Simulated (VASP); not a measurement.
Runs of VASP 6.6.1 on InP. The structure is that of space group F-43m (No. 216), or close to it. The cells are those of the table. 

| level | cell | smearing | gap on the mesh (eV) | pressure (GPa) |
| --- | --- | --- | --- | --- |
| r2SCAN | a = 4.177 Å, angles 60.0°, 2 atoms | gaussian 0.01 eV | 1.03 | (a) |
| PBE | a = 4.177, b = 4.177, c = 4.188 Å, angles 59.9, 59.9, 59.8°, 2 atoms | fermi-dirac 0.02 eV | 0.57 | 1.6 |
| r2SCAN | a = 4.167, b = 4.167, c = 4.177 Å, angles 59.9, 59.9, 60.2°, 2 atoms | gaussian 0.01 eV | (b) | 0.2 |
| PBE | a = 4.167, b = 4.167, c = 4.177 Å, angles 59.9, 59.9, 60.2°, 2 atoms | fermi-dirac 0.02 eV | 0.59 | 1.9 |
| PBE | a = 4.198 Å, angles 60.0°, 2 atoms | fermi-dirac 0.02 eV | 0.50 | 0.6 |
| r2SCAN | a = 4.198 Å, angles 60.0°, 2 atoms | gaussian 0.01 eV | 0.94 | -1.1 |
| PBE | a = 4.177 Å, angles 60.0°, 2 atoms | fermi-dirac 0.02 eV | 0.58 | 1.6 |

Alike in all rows: task single point; potentials or basis VASP PAW PBE potentials, release 64 (In_d, P); no spin polarisation; k mesh 8 × 8 × 8; cutoff (eV) 520.

Problem. Estimate the missing entries.

Solution. (a) -0.1; (b) 1.04.

Caveats: spin-orbit coupling is left out, which moves the levels of the heavy elements; the PAW data sets were made with another functional, which shifts forces and pressure a little (some runs).

A k mesh can miss the band edges, and the runs leave out spin-orbit coupling on In.

Wall time of the runs with 2 atoms in the input: PBE single point (4 runs), 12 to 55 s each; r2SCAN single point (3 runs), 53 s to 1.9 min each. They ran on one MPI rank of AMD EPYC 9R45 (Zen 5). Launch command: `mpirun -np 1 vasp_std > vasp.out`. This isn't a like-for-like benchmark. The hosts were shared with other jobs.
